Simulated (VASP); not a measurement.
# Eu (Cmcm) in VASP: a series of runs, part 2 of 2

VASP 6.6.1. The steps go on from the part before.

**4. Single point, LDA (40.54 Å³/atom)**

This run uses another cell than the first one, of 40.54 Å³/atom.

INCAR reads:

```
  ALGO = All
  EDIFF = 1E-6
  ENCUT = 690
  GGA = CA
  GGA_COMPAT = False
  ISEARCH = 1
  ISIF = 2
  ISMEAR = -1
  KPAR = 4
  LASPH = True
  LCHARG = False
  LMAXMIX = 6
  LREAL = False
  LWAVE = False
  NBANDS = 24
  NELM = 300
  PREC = Accurate
  SIGMA = 0.08
```

KPOINTS reads:

```
k-points
0
Gamma
  10 10 5
```

POSCAR reads:

```
Eu
1.0
    1.9423245728     -3.3843264615      0.0000000000
    1.9423245728      3.3843264615      0.0000000000
    0.0000000000      0.0000000000      6.1669183338
Eu
2
Direct
    0.8368671400      0.1631328600      0.7500000000
    0.1631328600      0.8368671400      0.2500000000
```

Potentials or basis: VASP PAW PBE potentials, release 64 (Eu).

Launch:

```console
> cat potpaw_PBE.64/Eu/POTCAR > POTCAR
> mpirun -np 4 vasp_std > vasp.out
```

OUTCAR:

```text
EDIFF = 1E-6
   ENCUT = 690
   GGA = CA
   ISIF = 2
   ISMEAR = -1
   LASPH = True
   LREAL = False
   NELM = 300
   PREC = Accurate

 ion  position               nearest neighbor table
   1  0.837  0.163  0.750-
   2  0.163  0.837  0.250-

  LATTYP: Found a base centered orthorhombic cell.
 ALAT       =     3.8846491456
 B/A-ratio  =     1.7424103617
 C/A-ratio  =     1.5875097345

  Lattice vectors:

 A1 = (   1.9423245728,  -3.3843264615,   0.0000000000)
 A2 = (   1.9423245728,   3.3843264615,   0.0000000000)
 A3 = (   0.0000000000,   0.0000000000,   6.1669183338)

Analysis of symmetry for initial positions (statically):
=====================================================================
 Subroutine PRICEL returns:
 Original cell was already a primitive cell.

 Routine SETGRP: Setting up the symmetry group for a
 base centered orthorhombic supercell.

 Subroutine GETGRP returns: Found  8 space group operations
[... 160 lines left out ...]
  ---------------------------------------------------
  ext. energy  EPLUGINS =         0.00000000
  ---------------------------------------------------
  free energy    TOTEN  =        -9.96279966 eV

  energy without entropy =       -8.64123379  energy(sigma->0) =       -9.30201673

 E-fermi :   1.8134     XC(G=0):  -9.3616

 val. band max:        1.8121487498   @ k =  -0.3000   0.3000   0.4000
 cond. band min:       1.8125263787   @ k =   0.4000   0.1000   0.0000
 fundamental gap:      0.0003776289
 Fermi energy:         1.8133704206

 k-point     1 :       0.0000    0.0000    0.0000
  band No.  band energies     occupation
      1     -38.9702      2.00000
      2     -38.9242      2.00000
      3     -18.2671      2.00000
      4     -17.8245      2.00000
      5     -17.8127      2.00000
      6     -17.7380      2.00000
[... 637 lines left out ...]
     23       1.9051      0.47980
     24       1.9475      0.31312

 [... further k-points ...]

------------------------ aborting loop because EDIFF is reached ----------------------------------------

  FORCE on cell =-STRESS in cart. coord.  units (eV):
  Direction    XX          YY          ZZ          XY          YZ          ZX
  --------------------------------------------------------------------------------------
  -------------------------------------------------------------------------------------
  Total       -3.5851200     -3.5557387     -3.2531630      0.0000000     -0.0000000      0.0000000
  in kB      -70.8470928    -70.2664754    -64.2871483      0.0000000     -0.0000000      0.0000000
  external PRESSURE =     -68.4669055 kB  Pullay stress =       0.0000000 kB

 VOLUME and BASIS-vectors are now :
 -----------------------------------------------------------------------------
  energy-cutoff  :      690.00
  volume of cell :       81.08
      direct lattice vectors                 reciprocal lattice vectors
     1.942324573 -3.384326462  0.000000000     0.257423505 -0.147739884  0.000000000
     1.942324573  3.384326462  0.000000000     0.257423505  0.147739884  0.000000000
     0.000000000  0.000000000  6.166918334     0.000000000  0.000000000  0.162155544

 POSITION                                       TOTAL-FORCE (eV/Angst)
 -----------------------------------------------------------------------------------
      1.94232     -2.28014      4.62519         0.000000      0.014054      0.000000
      1.94232      2.28014      1.54173         0.000000     -0.014054     -0.000000
 -----------------------------------------------------------------------------------
    total drift:                                0.000000      0.000000     -0.000000

  FREE ENERGIE OF THE ION-ELECTRON SYSTEM (eV)
  ---------------------------------------------------
  free  energy   TOTEN  =        -9.9627996589 eV

  energy  without entropy=       -8.6412491317  energy(sigma->0) =       -9.30202440
```

stdout:

```text
POSCAR found type information on POSCAR Eu
 POSCAR found :  1 types and       2 ions
 scaLAPACK will be used
 -----------------------------------------------------------------------------
|                                                                             |
[... 101 lines left out ...]
 gam= 0.713 trial= 0.314  step=  0.4587 mean=  0.3135
 gam= 0.869 g(H,U,f)=  0.492E-02 0.778E-03 0.325E-03 ort(H,U,f) = 0.579E-03-0.406E-03-0.154E-03
 gam= 0.869 trial= 0.328  step=  0.3586 mean=  0.3280
 gam= 1.089 g(H,U,f)=  0.544E-02 0.862E-03 0.261E-03 ort(H,U,f) = 0.636E-03-0.467E-03-0.162E-03
 gam= 1.089 trial= 0.331  step=  0.2920 mean=  0.3311
 gam= 0.606 g(H,U,f)=  0.311E-02 0.632E-03 0.240E-03 ort(H,U,f) = 0.29
```

It took 10 min on 4 MPI ranks of Intel Xeon Platinum 8259CL at 2.50GHz (Skylake/Cascade Lake), shared host; peak memory 0.63 GiB.

What came out:

| Property | Result |
| --- | --- |
| Free energy | -9.9628 eV |
| Pressure | -6.8 GPa |
| Largest force | 0.014 eV/Å |
| Band gap on the k mesh | zero (bands 17 and 18 overlap by 0.04 eV) |

Forces in eV/Å, atoms in the order of the input:
```
Eu   0.000  0.014  0.000
Eu   0.000 -0.014  0.000
```

Caveat: the cell stands under tension; the PAW data sets were made with another functional, which shifts forces and pressure a little; spin-orbit coupling is left out, which moves the levels of the heavy elements; semilocal functionals describe open f shells poorly, which spoils levels, moments and volumes.

**5. Single point, LDA, collinear spin, ferromagnetic start (40.54 Å³/atom)**

This run uses another cell than the first one, of 40.54 Å³/atom.

INCAR reads:

```
SYSTEM = Eu
  ALGO = Normal
  EDIFF = 1E-6
  ENCUT = 520
  GGA = CA
  ISIF = 2
  ISMEAR = -1
  ISPIN = 2
  LASPH = .TRUE.
  LCHARG = .FALSE.
  LMAXMIX = 6
  LORBIT = 11
  LREAL = .FALSE.
  LWAVE = .FALSE.
  MAGMOM = 7 7
  NBANDS = 28
  NELM = 150
  PREC = Accurate
  SIGMA = 0.08
```

KPOINTS reads:

```
k-points
0
G
  10 10 5
  0 0 0
```

POSCAR is that of step 4.

Potentials or basis: VASP PAW PBE potentials, release 64 (Eu).

Launch:

```console
> cat potpaw_PBE.64/Eu/POTCAR > POTCAR
> mpirun -np 1 vasp_std > vasp.out
```

OUTCAR:

```text
SYSTEM = Eu
   EDIFF = 1E-6
   ENCUT = 520
   GGA = CA
   ISIF = 2
   ISMEAR = -1
   ISPIN = 2
   LASPH = .TRUE.
   LORBIT = 11
   LREAL = .FALSE.
   NELM = 150
   PREC = Accurate

 ion  position               nearest neighbor table
   1  0.837  0.163  0.750-
   2  0.163  0.837  0.250-

  LATTYP: Found a base centered orthorhombic cell.
 ALAT       =     3.8846491456
 B/A-ratio  =     1.7424103617
 C/A-ratio  =     1.5875097345

  Lattice vectors:

 A1 = (   1.9423245728,  -3.3843264615,   0.0000000000)
 A2 = (   1.9423245728,   3.3843264615,   0.0000000000)
 A3 = (   0.0000000000,   0.0000000000,   6.1669183338)

Analysis of symmetry for initial positions (statically):
=====================================================================
 Subroutine PRICEL returns:
 Original cell was already a primitive cell.

 Routine SETGRP: Setting up the symmetry group for a
 base centered orthorhombic supercell.

 Subroutine GETGRP returns: Found  8 space group operations
 (whereof  4 operations were pure point group operations)
 out of a pool of  8 trial point group operations.

The static configuration has the point symmetry C_2h.
 The point group associated with its full space group is D_2h.

Analysis of symmetry for dynamics (positions and initial velocities):
=====================================================================
 Subroutine PRICEL returns:
 Original cell was already a primitive cell.

 Routine SETGRP: Setting up the symmetry group for a
 base centered orthorhombic supercell.

 Subroutine GETGRP returns: Found  8 space group operations
 (whereof  4 operations were pure point group operations)
 out of a pool of  8 trial point group operations.

The dynamic configuration has the point symmetry C_2h.
 The point group associated with its full space group is D_2h.

Analysis of structural, dynamic, and magnetic symmetry:
=====================================================================
 Subroutine PRICEL returns:
[... 154 lines left out ...]
  free energy    TOTEN  =       -22.77158593 eV

  energy without entropy =      -22.67411282  energy(sigma->0) =      -22.72284938

 E-fermi :   1.9103     XC(G=0):  -9.2554

 val. band max:        1.9075577784   @ k =   0.4000   0.3000   0.2000
 cond. band min:       1.9188110560   @ k =   0.5000   0.2000   0.0000
 fundamental gap:      0.0112532776
 Fermi energy:         1.9102602664

 spin component 1

 k-point     1 :       0.0000    0.0000    0.0000
  band No.  band energies     occupation
      1     -39.4036      1.00000
      2     -39.3584      1.00000
      3     -18.6048      1.00000
      4     -18.1574      1.00000
      5     -18.1454      1.00000
      6     -18.0711      1.00000
[... 733 lines left out ...]
     27       3.0309      0.00000
     28       3.1795      0.00000

 [... further k-points ...]

 spin component 2

 k-point     1 :       0.0000    0.0000    0.0000
  band No.  band energies     occupation
      1     -36.5586      1.00000
      2     -36.5019      1.00000
      3     -16.5071      1.00000
      4     -15.9647      1.00000
      5     -15.9504      1.00000
      6     -15.8618      1.00000
[... 733 lines left out ...]
     27       5.9796      0.00000
     28       6.0165      0.00000

 [... further k-points ...]

------------------------ aborting loop because EDIFF is reached ----------------------------------------

  FORCE on cell =-STRESS in cart. coord.  units (eV):
  Direction    XX          YY          ZZ          XY          YZ          ZX
  --------------------------------------------------------------------------------------
  -------------------------------------------------------------------------------------
  Total       -1.3645886     -1.3420027     -1.0857298      0.0000000     -0.0000000      0.0000000
  in kB      -26.9662197    -26.5198897    -21.4555708      0.0000000     -0.0000000      0.0000000
  external PRESSURE =     -24.9805601 kB  Pullay stress =       0.0000000 kB

 VOLUME and BASIS-vectors are now :
 -----------------------------------------------------------------------------
  energy-cutoff  :      520.00
  volume of cell :       81.08
      direct lattice vectors                 reciprocal lattice vectors
     1.942324573 -3.384326462  0.000000000     0.257423505 -0.147739884  0.000000000
     1.942324573  3.384326462  0.000000000     0.257423505  0.147739884  0.000000000
     0.000000000  0.000000000  6.166918334     0.000000000  0.000000000  0.162155544

 POSITION                                       TOTAL-FORCE (eV/Angst)
 -----------------------------------------------------------------------------------
      1.94232     -2.28014      4.62519         0.000000      0.021819      0.000000
      1.94232      2.28014      1.54173         0.000000     -0.021819     -0.000000
 -----------------------------------------------------------------------------------
    total drift:                                0.000000      0.000000     -0.000000

  FREE ENERGIE OF THE ION-ELECTRON SYSTEM (eV)
  ---------------------------------------------------
  free  energy   TOTEN  =       -22.7715859332 eV

  energy  without entropy=      -22.6741128240  energy(sigma->0) =      -22.72284938

 total charge

# of ion       s       p       d       f       tot
--------------------------------------------------
    1        2.084   5.648   0.335   6.612  14.678
    2        2.084   5.648   0.335   6.612  14.678
--------------------------------------------------
tot          4.167  11.296   0.671  13.223  29.357

 magnetization (x)

# of ion       s       p       d       f       tot
--------------------------------------------------
    1        0.002  -0.066   0.173   6.608   6.717
    2        0.002  -0.066   0.173   6.608   6.717
--------------------------------------------------
tot          0.004  -0.132   0.346  13.217  13.435
```

Run time: 10 min. Hardware: 1 thread of Intel Xeon (Emerald Rapids), shared host; peak memory 0.42 GiB.

Results:

* Free energy: -22.7716 eV
* Pressure: -2.5 GPa
* Largest force: 0.022 eV/Å
* Net moment: 14.78 μB per cell
* Site moments: Eu +6.72 μB
* Valence electrons inside the program's atomic spheres: Eu 14.68

Forces on the atoms (eV/Å):
```
Eu   0.000  0.022  0.000
Eu   0.000 -0.022  0.000
```

Levels at points of the mesh, in eV from the Fermi level:
Spin up:
| k point | band 21 | band 22 | band 23 | band 24 | band 25 | band 26 | band 27 | band 28 |
| --- | --- | --- | --- | --- | --- | --- | --- | --- |
| (0.00, 0.00, 0.00) | -0.38 | -0.38 | -0.34 | -0.33 | 1.05 | 1.71 | 1.82 | 2.06 |
| (0.50, 0.00, 0.00) | -0.38 | -0.37 | -0.36 | -0.34 | -0.30 | 0.18 | 1.46 | 1.51 |
| (0.50, 0.50, 0.00) | -0.38 | -0.37 | -0.35 | -0.34 | -0.28 | 0.15 | 1.35 | 1.53 |
Spin down:
```
           k point  band 8  band 9  band 10  band 11  band 12  band 13
(0.00, 0.00, 0.00)  -17.75   -3.59    -0.97     1.80     2.59     2.70
(0.50, 0.00, 0.00)  -17.84   -0.74    -0.24     0.12     0.99     2.29
(0.50, 0.50, 0.00)  -17.84   -0.70    -0.25     0.20     0.96     2.14
```

Caveat: the PAW data sets were made with another functional, which shifts forces and pressure a little; spin-orbit coupling is left out, which moves the levels of the heavy elements; semilocal functionals describe open f shells poorly, which spoils levels, moments and volumes.

**6. Single point, LDA, collinear spin, ferromagnetic start (40.54 Å³/atom)**

This run uses another cell than the first one, of 40.54 Å³/atom.

INCAR reads:

```
  ALGO = Normal
  EDIFF = 1E-7
  ENCUT = 520
  GGA = CA
  ISIF = 2
  ISMEAR = -1
  ISPIN = 2
  LASPH = T
  LCHARG = T
  LELF = T
  LMAXMIX = 6
  LORBIT = 11
  LREAL = F
  LVHAR = T
  LWAVE = F
  MAGMOM = 7 7
  NBANDS = 28
  NELM = 150
  PREC = Accurate
  SIGMA = 0.08
```

KPOINTS reads:

```
k-points
0
Gamma
  10 10 5
```

POSCAR is that of step 5.

Potentials or basis: VASP PAW PBE potentials, release 64 (Eu).

Launch:

```console
> cat potpaw_PBE.64/Eu/POTCAR > POTCAR
> mpirun -np 1 vasp_std > vasp.out
```

OUTCAR:

```text
EDIFF = 1E-7
   ENCUT = 520
   GGA = CA
   ISIF = 2
   ISMEAR = -1
   ISPIN = 2
   LASPH = T
   LORBIT = 11
   LREAL = F
   NELM = 150
   PREC = Accurate

 ion  position               nearest neighbor table
   1  0.837  0.163  0.750-
   2  0.163  0.837  0.250-

  LATTYP: Found a base centered orthorhombic cell.
 ALAT       =     3.8846491456
 B/A-ratio  =     1.7424103617
 C/A-ratio  =     1.5875097345

  Lattice vectors:

[... 1706 lines left out ...]
  external PRESSURE =     -25.6240298 kB  Pullay stress =       0.0000000 kB

 VOLUME and BASIS-vectors are now :
 -----------------------------------------------------------------------------
  energy-cutoff  :      520.00
  volume of cell :       81.08
      direct lattice vectors                 reciprocal lattice vectors
     1.942324573 -3.384326462  0.000000000     0.257423505 -0.147739884  0.000000000
     1.942324573  3.384326462  0.000000000     0.257423505  0.147739884  0.000000000
     0.000000000  0.000000000  6.166918334     0.000000000  0.000000000  0.162155544

 POSITION                                       TOTAL-FORCE (eV/Angst)
 -----------------------------------------------------------------------------------
      1.94232     -2.28014      4.62519         0.000000      0.021803      0.000000
      1.94232      2.28014      1.54173         0.000000     -0.021803     -0.000000
 -----------------------------------------------------------------------------------
    total drift:                                0.000000      0.000000     -0.000000

  FREE ENERGIE OF THE ION-ELECTRON SYSTEM (eV)
  ---------------------------------------------------
  free  energy   TOTEN  =       -22.7715860680 eV

  energy  without entropy=      -22.6741725695  energy(sigma->0) =      -22.72287932

 total charge

# of ion       s       p       d       f       tot
--------------------------------------------------
    1        2.084   5.648   0.335   6.612  14.679
    2        2.084   5.648   0.335   6.612  14.679
--------------------------------------------------
tot          4.167  11.296   0.671  13.223  29.357

 magnetization (x)

# of ion       s       p       d       f       tot
--------------------------------------------------
    1        0.002  -0.066   0.173   6.609   6.717
    2        0.002  -0.066   0.173   6.609   6.717
--------------------------------------------------
tot          0.004  -0.132   0.346  13.217  13.435
```

OSZICAR:

```text
N       E                     dE             d eps       ncg     rms          rms(c)
DAV:   1     0.282030870601E+03    0.28203E+03   -0.11951E+04 13324   0.512E+03
DAV:   2     0.537990072064E+02   -0.22823E+03   -0.20323E+03 13612   0.360E+02
[... 11 lines left out ...]
DAV:  14    -0.227717913892E+02   -0.27131E-03   -0.12532E-03 19744   0.622E-01    0.131E+00
DAV:  15    -0.227716047860E+02    0.18660E-03   -0.40759E-04 18128   0.367E-01    0.571E-01
DAV:  16    -0.227715849764E+02    0.19810E-04   -0.12790E-04 19432   0.217E-01    0.185E-01
DAV:  17    -0.227715854015E+02   -0.42508E-06   -0.41706E-05 19368   0.428E-02    0.917E-02
DAV:  18    -0.227715860815E+02   -0.67998E-06   -0.72644E-06 20496   0.210E-02    0.377E-02
DAV:  19    -0.227715860993E+02   -0.17862E-07   -0.12556E-06 16344   0.188E-02    0.244E-02
DAV:  20    -0.227715860680E+02    0.31269E-07   -0.30466E-07 12600   0.595E-03
   1 F= -.22771586E+02 E0= -.22722879E+02  d E =-.974135E-01  mag=    14.7794
```

stdout:

```text
POSCAR found type information on POSCAR Eu
 POSCAR found :  1 types and       2 ions
 scaLAPACK will be used
 -----------------------------------------------------------------------------
|                                                                             |
|                                                                             |
|     You enforced a specific xc type in the INCAR file but a different       |
|     I HOPE YOU KNOW WHAT YOU ARE DOING!                                     |
|                                                                             |
 -----------------------------------------------------------------------------

 LDA part: xc-table for (Slater(with rela. corr.)+CA(PZ))
 , standard interpolation
 POSCAR, INCAR and KPOINTS ok, starting setup
 FFT: planning ... GRIDC
 FFT: planning ... GRID_SOFT
 FFT: planning ... GRID
 WAVECAR not read
 entering main loop
```

Run time: 9.2 min. Hardware: 1 thread of Intel Xeon Platinum 8488C (Sapphire Rapids), shared host; peak memory 0.43 GiB.

Results:

| Quantity | Value |
| --- | --- |
| Free energy | -22.7716 eV |
| Pressure | -2.6 GPa |
| Largest force | 0.022 eV/Å |
| Net moment | 14.78 μB per cell |
| Site moments | Eu +6.72 μB |
| Valence electrons inside the program's atomic spheres | Eu 14.68 |

Forces in eV/Å, atoms in the order of the input:
```
Eu   0.000  0.022  0.000
Eu   0.000 -0.022  0.000
```

Caveat: the PAW data sets were made with another functional, which shifts forces and pressure a little; spin-orbit coupling is left out, which moves the levels of the heavy elements; semilocal functionals describe open f shells poorly, which spoils levels, moments and volumes.

**7. Summary**

| spin | cell | cutoff (eV) | second try | gap on the mesh (eV) | pressure (GPa) | moment (μB) | largest force (eV/Å) |
| --- | --- | --- | --- | --- | --- | --- | --- |
| collinear, ferromagnetic start | a = 3.493, b = 3.493, c = 5.521 Å, angles 90.0, 90.0, 120.3°, 2 atoms | 520 | - | none | 3.7 | 14.38 | 0.02 |
| off | a = 3.902, b = 3.902, c = 6.167 Å, angles 90.0, 90.0, 120.3°, 2 atoms | 690 | not_converged | none | -6.8 | - | 0.01 |
| collinear, ferromagnetic start | a = 3.902, b = 3.902, c = 6.167 Å, angles 90.0, 90.0, 120.3°, 2 atoms | 520 | - | none | -2.6 | 14.78 | 0.02 |

Alike in all rows: task single point; level LDA; potentials or basis VASP PAW PBE potentials, release 64 (Eu); k mesh 10 × 10 × 5; smearing fermi-dirac 0.08 eV.

Caveats: the PAW data sets were made with another functional, which shifts forces and pressure a little; spin-orbit coupling is left out, which moves the levels of the heavy elements; semilocal functionals describe open f shells poorly, which spoils levels, moments and volumes; the cell stands under pressure (at least some runs); the cell stands under tension (at least some runs).

Absolute energies hang on the potentials; compare differences alone.
